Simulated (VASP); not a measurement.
Write the native input for VASP 6.6.1 that does the following.

```yaml
Task: single point
Functional: r2SCAN
Potentials_or_basis: VASP PAW PBE potentials, release 64 (Ca_sv, O)
Cutoff: 660 eV
k_mesh: 10 × 10 × 10
Occupations: gaussian, width 0.02 eV
Spin: no spin polarisation
Dipole_correction: no
Further_INCAR_settings: ALGO = Normal; EDIFF = 1e-06; NBANDS = 15
```

Crystal: CaO.

```
Ca O
1.0
     0.00000    2.20637    2.20637
     2.20637    0.00000    2.20637
     2.20637    2.20637    0.00000
Ca O
1 1
Direct
  0.00000 0.00000 0.00000
  0.50000 0.50000 0.50000
```

One way to write it, as run:

POSCAR

```
CaO
1.0
    0.0000000000      2.2063720441      2.2063720441
    2.2063720441      0.0000000000      2.2063720441
    2.2063720441      2.2063720441      0.0000000000
Ca O
1 1
Direct
    0.0000000000      0.0000000000      0.0000000000
    0.5000000000      0.5000000000      0.5000000000
```

INCAR.step1

```
  PREC = Accurate
  ENCUT = 660
  ISMEAR = 0
  SIGMA = 0.02
  LREAL = F
  LASPH = T
  NELM = 120
  NBANDS = 15
  GGA = PE
  ALGO = Normal
  EDIFF = 1E-5
  LWAVE = T
  LCHARG = F
  GGA_COMPAT = F
```

INCAR.step2

```
  PREC = Accurate
  ENCUT = 660
  EDIFF = 1E-6
  ISMEAR = 0
  SIGMA = 0.02
  LREAL = F
  LASPH = T
  NELM = 120
  ALGO = Normal
  ISIF = 2
  LWAVE = F
  LCHARG = F
  METAGGA = R2SCAN
  LMIXTAU = T
  NBANDS = 15
  ISTART = 1
  GGA_COMPAT = F
```

KPOINTS

```
regular mesh
0
Gamma
  10 10 10
```

Potentials or basis: VASP PAW PBE potentials, release 64 (Ca_sv, O).

The run is started by

```bash
$ cat potpaw_PBE.64/Ca_sv/POTCAR potpaw_PBE.64/O/POTCAR > POTCAR
$ cp INCAR.step1 INCAR
$ mpirun -np 1 vasp_std > vasp.out
$ cp INCAR.step2 INCAR
$ mpirun -np 1 vasp_std > vasp.out
```

Results of the run:

```yaml
Pressure: 52.6 GPa
Band_gap_on_the_k_mesh: 3.93 eV (least direct gap 4.16 eV)
```

Caveat: the cell stands under pressure; the PAW data sets were made with another functional, which shifts forces and pressure a little.

Wall time 2 min on 1 thread of Intel Xeon 8481C (shared host), peak memory 0.18 GiB.
